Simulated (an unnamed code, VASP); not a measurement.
Two plane-wave programs on VSi2

File INCAR:

```
SYSTEM = VSi2
PREC = Accurate
ENCUT = 600
EDIFF = 1E-7
ISMEAR = 0
SIGMA = 0.1
LREAL = .FALSE.
LASPH = .TRUE.
NELM = 100
ALGO = Normal
ISIF = 3
LWAVE = .FALSE.
LCHARG = .FALSE.
GGA = PE
IBRION = 2
NSW = 90
EDIFFG = -0.04
```

KPOINTS

```
regular mesh
0
G
  6 6 6
  0 0 0
```

Contents of POSCAR:

```
VSi2
1.0
   -1.9690831917      1.9690831917      4.9494999963
    1.9690831917     -1.9690831917      4.9494999963
    1.9690831917      1.9690831917     -4.9494999963
V Si
2 4
Direct
    0.0000000000      0.0000000000      0.0000000000
    0.7500000000      0.2500000000      0.5000000000
    0.2066000000      0.2066000000      0.0000000000
    0.9566000000      0.4566000000      0.5000000000
    0.5434000000      0.0434000000      0.5000000000
    0.7934000000      0.7934000000      0.0000000000
```

Input for the unnamed code:

```yaml
crystal:
  lattice:
    - [-1.9690831917, 1.9690831917, 4.9494999963]
    - [1.9690831917, -1.9690831917, 4.9494999963]
    - [1.9690831917, 1.9690831917, -4.9494999963]
  atoms:
    - { symbol: V, position: [0.0, 0.0, 0.0] }
    - { symbol: V, position: [0.75, 0.25, 0.5] }
    - { symbol: Si, position: [0.2066, 0.2066, 0.0] }
    - { symbol: Si, position: [0.9566, 0.4566, 0.5] }
    - { symbol: Si, position: [0.5434, 0.0434, 0.5] }
    - { symbol: Si, position: [0.7934, 0.7934, 0.0] }
basis:
  ecutwfc: 420
kpoints:
  mp_grid: { grid: [6, 6, 6] }
hamiltonian:
  xc: pbe
scf:
  occupations: { method: gaussian, width: 0.1 }
  lower_state_search: "off"
output:
  forces: true
  stress: true
  eigenvalues: true
relax:
  adjacent_minimum: "off"
  f_tol: 0.04
  max_steps: 70
  cell: { stress_tol: 0.4 }
```

Alike in both runs: task relaxation of cell and atoms; functional PBE; k mesh 6 × 6 × 6; occupations gaussian, width 0.1 eV; no spin polarisation.

|  | VASP | unnamed code |
| --- | --- | --- |
| version | VASP 6.6.1 | unnamed code |
| potentials or method | VASP PAW PBE potentials, release 64 (V_sv, Si), cutoff 600 eV | scalar-relativistic, plane waves, PAW |
| valence electrons in the cell | 42 | 42 |

|  | VASP | unnamed code | unnamed code less VASP |
| --- | --- | --- | --- |
| gap on the k mesh at the Fermi level, each at its own relaxed structure (eV) | none | none | - |
| relaxed volume (Å³/atom) | 15.31 | 15.34 | +0.028 |
| relaxed cell length with the largest relative difference (Å) | 5.248 | 5.252 | +0.0037 |

A gap of «none» marks a metal or a gap that the smearing closes.

The k mesh is coarse, so the values compare programs but aren't converged. Noted on VASP's run: the volume moved by over 15 %.

Run times:

|  | unnamed code | VASP |
| --- | --- | --- |
| wall time | 84 s | not given |
| run on | 1 thread | 1 core |
| processor | Arm Neoverse V1 | Intel Xeon 6975P-C (Granite Rapids) |
| launch command | `dft run input.yaml --threads 1 --pin off --max-ram 2560MiB --backend cpu --events-out ev --progress --plain --runs-dir out` | `mpirun -np 1 vasp_std > vasp.out` |

Each time is that of a single run on a shared host, so it is rough. The unnamed code's time covers its whole relaxation, of 15 steps. The unnamed code was a development build.
